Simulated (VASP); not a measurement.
# BN (Fmm2) in VASP: elastic constants with LDA

Aim: the elastic constants of BN with LDA.

Program: VASP 6.6.1. These are calculated values, not measurements. Logs are shortened: lines on timing, memory, paths and dates and some standing lists are left out, and cuts for length are marked.

## (1) The cell of the first run

Symmetry: Fmm2, No. 42, orthorhombic system. Conventional cell: a = 2.503 Å, b = 6.991 Å, c = 4.332 Å, α = 90.00°, β = 90.00°, γ = 90.00°. B (site symmetry mm2) has 3 N at 1.44 Å within 1.9 Å. N (site symmetry mm2) has 3 B at 1.44 Å within 1.9 Å.

## (2) Elastic constants, LDA

Contents of INCAR:

```
PREC = Accurate
ENCUT = 600
EDIFF = 1E-8
ISMEAR = 0
SIGMA = 0.01
LREAL = False
LASPH = True
NELM = 120
ALGO = Normal
ISIF = 3
LWAVE = False
LCHARG = False
GGA = CA
IBRION = 6
NFREE = 2
POTIM = 0.015
NSW = 1
GGA_COMPAT = False
```

Contents of KPOINTS:

```
Automatic mesh
0
Gamma
  12 12 12
```

Contents of POSCAR:

```
BN
1.0
    0.0000000000      3.4953160000      2.1660910000
    1.2516320000      0.0000000000      2.1660910000
    1.2516320000      3.4953160000      0.0000000000
B N
1 1
Direct
    0.0000490000      0.0000490000      0.9999510000
    0.6666666667      0.6666666667      0.3333333333
```

Potentials or basis: VASP PAW LDA potentials, release 64 (B, N).

The run is started by

```console
> cat potpaw_LDA.64/B/POTCAR potpaw_LDA.64/N/POTCAR > POTCAR
> mpirun -np 1 vasp_std > vasp.out
```

OUTCAR:

```text
PREC = Accurate
   ENCUT = 600
   EDIFF = 1E-8
   ISMEAR = 0
   LREAL = False
   LASPH = True
   NELM = 120
   ISIF = 3
   GGA = CA
   IBRION = 6
   NFREE = 2
   POTIM = 0.015
   NSW = 1

 ion  position               nearest neighbor table
   1  0.000  0.000  1.000-   2 1.44   2 1.44   2 1.44
   2  0.667  0.667  0.333-   1 1.44   1 1.44   1 1.44

  LATTYP: Found a face centered orthorhombic cell.
 ALAT       =     2.5032640000
 B/A-ratio  =     1.7306133113
 C/A-ratio  =     2.7926067726

  Lattice vectors:

 A1 = (   0.0000000000,   3.4953160000,   2.1660910000)
 A2 = (  -1.2516320000,   3.4953160000,   0.0000000000)
 A3 = (  -1.2516320000,   0.0000000000,   2.1660910000)

Analysis of symmetry for initial positions (statically):
=====================================================================
 Subroutine PRICEL returns:
 Original cell was already a primitive cell.

 Routine SETGRP: Setting up the symmetry group for a
 face centered orthorhombic supercell.

 Subroutine GETGRP returns: Found  4 space group operations
 (whereof  4 operations were pure point group operations)
 out of a pool of  8 trial point group operations.

The static configuration has the point symmetry C_2v.

Analysis of symmetry for dynamics (positions and initial velocities):
=====================================================================
 Subroutine PRICEL returns:
 Original cell was already a primitive cell.

 Routine SETGRP: Setting up the symmetry group for a
 face centered orthorhombic supercell.

 Subroutine GETGRP returns: Found  4 space group operations
 (whereof  4 operations were pure point group operations)
 out of a pool of  8 trial point group operations.

The dynamic configuration has the point symmetry C_2v.

 Subroutine INISYM returns: Found  4 space group operations
 (whereof  4 operations are pure point group operations),
 and found     1 'primitive' translations

[... 349 lines left out ...]
      5       6.3554      0.00000
      6      12.9943      0.00000
      7      13.5336      0.00000
      8      14.6424      0.00000
[... 243 lines left out ...]
 k-point    24 :      -0.4167    0.1667    0.0000
  band No.  band energies     occupation
      1     -12.3519      2.00000
      2      -6.8216      2.00000
      3      -3.6894      2.00000
      4       1.2093      2.00000
      5       6.3655      0.00000
      6      13.2104      0.00000
      7      14.9666      0.00000
      8      16.5942      0.00000

 [... further k-points ...]
[... 5 lines left out ...]
  --------------------------------------------------------------------------------------
  -------------------------------------------------------------------------------------
  Total       -0.4303522     -0.1601873     -0.7857459      0.0000000      0.0000000      0.0000000
  in kB      -36.3801778    -13.5415671    -66.4236740      0.0000000      0.0000000      0.0000000
  external PRESSURE =     -38.7818063 kB  Pullay stress =       0.0000000 kB
[... 17 lines left out ...]
  FREE ENERGIE OF THE ION-ELECTRON SYSTEM (eV)
  ---------------------------------------------------
  free  energy   TOTEN  =       -19.2772926758 eV

  energy  without entropy=      -19.2772926758  energy(sigma->0) =      -19.27729268

 INTERNAL STRAIN TENSORS FROM STRAINED CELLS
 ============================================

 INTERNAL STRAIN TENSOR FOR ION    1 for displacements in x,y,z  (eV/Angst):
          X           Y           Z          XY          YZ          ZX
  --------------------------------------------------------------------------------
  x     0.00000     0.00000     0.00000     0.00000     0.00000    12.32714
  y     0.00000     0.00000     0.00000     0.00000    -0.15819     0.00000
  z    12.34798    -0.10423   -12.44865    -0.00009     0.00089    -0.00044

 INTERNAL STRAIN TENSORS FROM DISPLACED ATOMS
 ============================================

 INTERNAL STRAIN TENSOR FOR ION    1 for displacements in x,y,z  (eV/Angst):
          X           Y           Z          XY          YZ          ZX
  --------------------------------------------------------------------------------
  x     0.00000     0.00000     0.00000     0.00000     0.00000    12.33542
  y     0.00000     0.00000     0.00000     0.00000    -0.14583     0.00000
  z    12.30670    -0.10748   -12.38187     0.00000     0.00000     0.00000

 INTERNAL STRAIN TENSOR FOR ION    2 for displacements in x,y,z  (eV/Angst):
          X           Y           Z          XY          YZ          ZX
  --------------------------------------------------------------------------------
  x     0.00000     0.00000     0.00000     0.00000     0.00000   -12.33368
  y     0.00000     0.00000     0.00000     0.00000     0.14547     0.00000
  z   -12.30377     0.10015    12.37055     0.00000     0.00000     0.00000

 Eigenvectors and eigenvalues of the dynamical matrix
 ----------------------------------------------------

   1 f  =   40.624416 THz   255.250735 2PiTHz 1355.084665 cm-1   168.009010 meV
             X         Y         Z           dx          dy          dz
      1.251632  3.495316  0.000212     0.000000   -0.000000    0.751193
      1.251632  3.495316  2.888121     0.000000    0.000000   -0.660083
[... 21 lines left out ...]
   6 f/i=    0.000473 THz     0.002970 2PiTHz    0.015766 cm-1     0.001955 meV
             X         Y         Z           dx          dy          dz
      1.251632  3.495316  0.000212     0.000000   -0.660073    0.000000
      1.251632  3.495316  2.888121     0.000000   -0.751201    0.000000

--------------------------------------------------------------------------------------------------------

 ELASTIC MODULI CONTR FROM IONIC RELAXATION (kBar)
 Direction    XX          YY          ZZ          XY          YZ          ZX
 --------------------------------------------------------------------------------
 XX        -310.7316      2.6215    312.5238      0.0000      0.0000      0.0000
 YY           2.6215     -0.0221     -2.6366      0.0000      0.0000      0.0000
 ZZ         312.5238     -2.6366   -314.3264      0.0000      0.0000      0.0000
 XY           0.0000      0.0000      0.0000      0.0000      0.0000      0.0000
 YZ           0.0000      0.0000      0.0000      0.0000     -0.1325      0.0000
 ZX           0.0000      0.0000      0.0000      0.0000      0.0000   -312.6364
 --------------------------------------------------------------------------------

 TOTAL ELASTIC MODULI (kBar)
 Direction    XX          YY          ZZ          XY          YZ          ZX
 --------------------------------------------------------------------------------
 XX        8310.7851     23.1634   1898.9270      0.0000      0.0000      0.0000
 YY          23.1634     89.2945    -32.0823      0.0000      0.0000      0.0000
 ZZ        1898.9270    -32.0823   8352.1729      0.0000      0.0000      0.0000
 XY           0.0000      0.0000      0.0000     95.6543      0.0000      0.0000
 YZ           0.0000      0.0000      0.0000      0.0000    -22.0373      0.0000
 ZX           0.0000      0.0000      0.0000      0.0000      0.0000   3211.9843
 --------------------------------------------------------------------------------
```

Wall time 13 min (1 thread of Intel Xeon Platinum 8375C at 2.90GHz (Ice Lake), shared host); peak memory 0.32 GiB.

Results:

```yaml
Voigt_bulk_modulus: 224 GPa
Highest_phonon_frequency_at_Γ_LO-TO_splitting_left_out: 1355 cm⁻¹
```

Phonon frequencies in cm⁻¹ (negative: imaginary):
```csv
q point,frequencies
"(0.000, 0.000, 0.000)",0 0 0 777 1354 1355
```

Elastic tensor in Voigt notation (GPa, in the Cartesian axes of the cell as first typed):
```
826  -1 185   0   0   0
 -1   8  -6   0   0   0
185  -6 830   0   0   0
  0   0   0  -2   0   0
  0   0   0   0 321   0
  0   0   0   0   0  10
```

Clamped-ion elastic tensor (GPa):
```
857  -1 153   0   0   0
 -1   8  -6   0   0   0
153  -6 861   0   0   0
  0   0   0  -2   0   0
  0   0   0   0 352   0
  0   0   0   0   0  10
```

On the elastic constants: the pressures along x, y and z are −5.3, −1.3 and −5.2 GPa, from OUTCAR's first "in kB" line. That line isn't among those quoted here. With IBRION = 6, VASP's tables follow a convention in which the nine constants of the upper-left block (C11, C12, …, C33) lack the cell's pressure, while stability, moduli and sound speeds follow from the slopes of stress against strain, which include it. So each of those nine had the mean of the pressures along its two axes added, and the others, such as C44, are unchanged. For a stress that isn't hydrostatic this is approximate, and the constants may still be off by about 3.9 GPa. That makes C11 826 GPa in place of 831, and the Voigt bulk modulus 224 GPa in place of 228. The table in the OUTCAR excerpt is as VASP printed it.

Caveat: the cell is under stress, which shifts elastic constants; the elastic tensor has a negative eigenvalue, so either the cell is unstable as it stands or the mesh is too thin.
